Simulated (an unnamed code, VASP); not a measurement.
# AlN in VASP and in the unnamed code

The input INCAR:

```
SYSTEM = AlN
ALGO = Normal ; EDIFF = 1E-6
ENCUT = 600 ; GGA = PS
GGA_COMPAT = .FALSE. ; ISIF = 2
ISMEAR = -1 ; LASPH = .TRUE.
LCHARG = .FALSE. ; LREAL = .FALSE.
LWAVE = .FALSE. ; NBANDS = 11
NELM = 120 ; PREC = Accurate
SIGMA = 0.02
```

File KPOINTS:

```
k-points
0
G
  8 8 8
  0 0 0
```

Contents of POSCAR:

```
AlN
1.0
   -0.0984500000      1.9197750000      1.9197750000
    1.9197750000     -0.0984500000      1.9197750000
    1.9197750000      1.9197750000     -0.0984500000
Al N
1 1
Direct
    0.0000000000      0.0000000000      0.0000000000
    0.5000000000      0.5000000000      0.5000000000
```

Input for the unnamed code:

```yaml
crystal:
  lattice:
    - [-0.09845000000000001, 1.919775, 1.919775]
    - [1.919775, -0.09845000000000001, 1.919775]
    - [1.919775, 1.919775, -0.09845000000000001]
  atoms:
    - { symbol: Al, position: [0.0, 0.0, 0.0] }
    - { symbol: "N", position: [0.5, 0.5, 0.5] }
basis:
  ecutwfc: 520.0
kpoints:
  mp_grid:
    grid: [8, 8, 8]
hamiltonian:
  xc: pbesol
  pseudopotentials:
    kind: paw
scf:
  occupations:
    method: fermi_dirac
    width: 0.02
output:
  stress: true
```

Alike in both runs: task single point; functional PBEsol; k mesh 8 × 8 × 8; occupations fermi-dirac, width 0.02 eV; no spin polarisation.

|  | VASP | unnamed code |
| --- | --- | --- |
| version | VASP 6.6.1 | unnamed code |
| potentials or method | VASP PAW PBE potentials, release 64 (Al, N), cutoff 600 eV | plane waves, PAW |
| valence electrons in the cell | 8 | 8 |

|  | VASP | unnamed code | unnamed code less VASP |
| --- | --- | --- | --- |
| pressure (GPa) | 25.7 | 25.9 | +0.17 |
| traceless stress, the component that is largest in VASP (GPa) | 16.08 | 16.06 | -0.026 |

VASP's potentials were made for PBE, not for PBEsol. The functional is the same, so the differences come from potentials, cutoffs and numerics.
